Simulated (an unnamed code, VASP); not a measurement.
## One calculation of PbF2, two programs

```
CELL_PARAMETERS angstrom
0.00000 2.96366 2.96366
2.96366 0.00000 2.96366
2.96366 2.96366 0.00000
ATOMIC_POSITIONS crystal
Pb 0.98240 0.99974 0.00207
F 0.75164 0.74372 0.76022
F 0.26519 0.24966 0.24220
```

Change from the starting cell: atoms moved at random, drawn with an rms of 0.05 Å.

Alike in both runs: task single point; functional PBEsol; k mesh 8 × 8 × 8; occupations fermi-dirac, width 0.05 eV; no spin polarisation.

```csv
,VASP,unnamed code
version,VASP 6.6.1,unnamed code
potentials or method,"VASP PAW PBE potentials, release 64 (Pb_d, F), cutoff 600 eV","all-electron LAPW, scalar-relativistic"
```

The unnamed code gave:

```
gap on the k mesh at the Fermi level (eV)                     : 4.26
least direct gap on the mesh (eV)                             : 4.45
pressure (GPa)                                                : -0.8
traceless stress, the component that is largest in VASP (GPa) : -0.46
rms of the force components (eV/Å)                            : 0.092
```

Task: Which values does VASP return?

Result: gap on the k mesh at the Fermi level (eV): 4.26; least direct gap on the mesh (eV): 4.45; pressure (GPa): -1.0; traceless stress, the component that is largest in VASP (GPa): -0.47; rms of the force components (eV/Å): 0.095.

VASP's potentials were made for PBE, not for PBEsol. Atom by atom the forces differ by 0.003 eV/Å (rms over components). The unnamed code ran all-electron here, and VASP with PAW potentials.

Neither program's run includes spin-orbit coupling.

How long it took:

|  | VASP | unnamed code |
| --- | --- | --- |
| wall time | not given | 107 s |
| run on | 1 core | 2 threads |
| processor | Intel Xeon 6975P-C (Granite Rapids) | AMD EPYC 7R43 (Zen 3) |
| launch command | `mpirun -np 1 vasp_std > vasp.out` | `dft run input.yaml --threads 2 --pin off --max-ram 8192MiB --backend cpu --events-out ev --progress --plain --runs-dir out` |

Each run was timed once on a shared host, so it is rough. A time includes anything else that the run computed. The unnamed code was a development build.
